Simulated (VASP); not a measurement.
Here is a VASP 6.6.1 calculation.

The input INCAR:

```
  PREC = Accurate
  ENCUT = 600
  EDIFF = 1E-6
  ISMEAR = -1
  SIGMA = 0.15
  LREAL = False
  LASPH = True
  NELM = 100
  ALGO = Normal
  ISIF = 4
  LWAVE = False
  LCHARG = False
  GGA = PE
  IBRION = 2
  NSW = 80
  EDIFFG = -0.001
```

KPOINTS

```
regular mesh
0
Gamma
  18 18 14
```

File POSCAR:

```
TaN
1.0
    2.9306683705      0.0000000000      0.0000000000
   -1.4653341853      2.5380332589      0.0000000000
    0.0000000000      0.0000000000      2.8779077821
Ta N
1 1
Direct
    0.3333333333      0.6666666667      0.5000000000
    0.0000000000      0.0000000000      0.0000000000
```

Potentials or basis: VASP PAW PBE potentials, release 64 (Ta_pv, N).

Launch:

```console
$ cat potpaw_PBE.64/Ta_pv/POTCAR potpaw_PBE.64/N/POTCAR > POTCAR
$ mpirun -np 1 vasp_std > vasp.out
```

Question: Estimate the band gap on the k mesh.

Answer: Zero (bands 8 and 9 overlap by 0.30 eV).

Final structure:
```cif
data_structure
_symmetry_space_group_name_H-M 'P 1'
_symmetry_Int_Tables_number 1
_cell_length_a 2.9292
_cell_length_b 2.9292
_cell_length_c 2.8808
_cell_angle_alpha 90.000
_cell_angle_beta 90.000
_cell_angle_gamma 120.000
_cell_volume 21.41
loop_
_atom_site_label
_atom_site_type_symbol
_atom_site_fract_x
_atom_site_fract_y
_atom_site_fract_z
_atom_site_occupancy
Ta1 Ta 0.33333 0.66667 0.50000 1
N1 N 0.00000 0.00000 0.00000 1
```

Caveat: spin-orbit coupling is left out, which moves the levels of the heavy elements.

Timing: the PBE cell relaxation behind this (2 atoms in its input) needed 4.3 min of wall time on one MPI rank of AMD EPYC 7R43 (Zen 3). The host was shared with other jobs, which can slow a run.
